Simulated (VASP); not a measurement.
Set up this calculation in VASP 6.6.1, as the native input.

- Task: single point
- Functional: PBE
- Potentials or basis: VASP PAW PBE potentials, release 64 (Zr_sv, S)
- Cutoff: 500 eV
- k mesh: 5 × 5 × 2
- Occupations: gaussian, width 0.2 eV
- Spin: no spin polarisation
- Dipole correction: no
- Further INCAR settings: ALGO = Normal; EDIFF = 1e-06; NBANDS = 32

The structure of Zr3S2 lies in POSCAR:

```
Zr3S2
1.0
    3.0998627445     -1.7966349140     -0.0058163013
    3.0998627445      1.7966349140     -0.0058163013
   -0.0422481921      0.0000000000      8.7108485447
Zr S
3 2
Direct
    0.0000000000      0.0000000000      0.5000000000
    0.6709973030      0.6709973030      0.8514927515
    0.3290026970      0.3290026970      0.1485072485
    0.6643533985      0.6643533985      0.3213858488
    0.3356466015      0.3356466015      0.6786141512
```

The cell was generated, and may not be a known phase.

These files were run (other wordings do the same):

INCAR

```
ALGO = Normal ; EDIFF = 1E-6
ENCUT = 500 ; GGA = PE
GGA_COMPAT = F ; ISIF = 2
ISMEAR = 0 ; LASPH = T
LCHARG = F ; LREAL = F
LWAVE = F ; NBANDS = 32
NELM = 120 ; PREC = Accurate
SIGMA = 0.2
```

KPOINTS

```
k-points
0
Gamma
  5 5 2
```

Potentials or basis: VASP PAW PBE potentials, release 64 (Zr_sv, S).

Launch:

```sh
$ cat potpaw_PBE.64/Zr_sv/POTCAR potpaw_PBE.64/S/POTCAR > POTCAR
$ mpirun -np 1 vasp_std > vasp.out
```

It gave:

```
Pressure               : 0.1 GPa
Largest force          : 0.049 eV/Å
Band gap on the k mesh : zero (bands 24 and 25 overlap by 0.55 eV)
```

Caveat: the k points lie up to 0.40 Å⁻¹ apart, too coarse for converged energies and pressures of a metal.

Run time: 70 s on 1 thread of Intel(R) Xeon(R) Processor (Emerald Rapids), with other jobs on the host, peak memory 0.23 GiB.
